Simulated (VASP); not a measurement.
Input of a VASP 6.6.1 run:

File INCAR:

```
SYSTEM = Ge
ALGO = Normal
EDIFF = 1E-6
ENCUT = 520
GGA = PS
ISIF = 2
ISMEAR = 0
LASPH = .TRUE.
LCHARG = .FALSE.
LREAL = .FALSE.
LWAVE = .FALSE.
NBANDS = 21
NELM = 60
PREC = Accurate
SIGMA = 0.15
```

File KPOINTS:

```
k-points
0
G
  14 14 14
  0 0 0
```

Contents of POSCAR:

```
Ge
1.0
    0.0000000000      2.7580507500      2.8287700000
    2.8994892500      0.0000000000      2.8287700000
    2.8994892500      2.7580507500      0.0000000000
Ge
2
Direct
    0.5000000000      0.5000000000      0.5000000000
    0.7500000000      0.7500000000      0.7500000000
```

Potentials or basis: VASP PAW PBE potentials, release 64 (Ge_d).

Launch:

```console
$ cat potpaw_PBE.64/Ge_d/POTCAR > POTCAR
$ mpirun -np 1 vasp_std > vasp.out
```

Question: Estimate the pressure.

Answer: 0.3 GPa.

Question: What does it give for the band gap on the k mesh?

Answer: 0.08 eV (least direct gap 0.18 eV).

Stress tensor (GPa, compression positive):
```
-1.54  0.00  0.00
 0.00  2.00  0.00
 0.00  0.00  0.44
```

Caveat: the cell differs from its parent crystal (strain +0.0250 x Voigt [1, -1, 0, 0, 0, 0]); the PAW data sets were made with another functional, which shifts forces and pressure a little. A k mesh can miss the band edges.

Run time: the PBEsol single point behind this (2 atoms in its input) took 4.9 min on one MPI rank of Intel Xeon Platinum 8259CL (Skylake/Cascade Lake). The host was shared with other jobs.
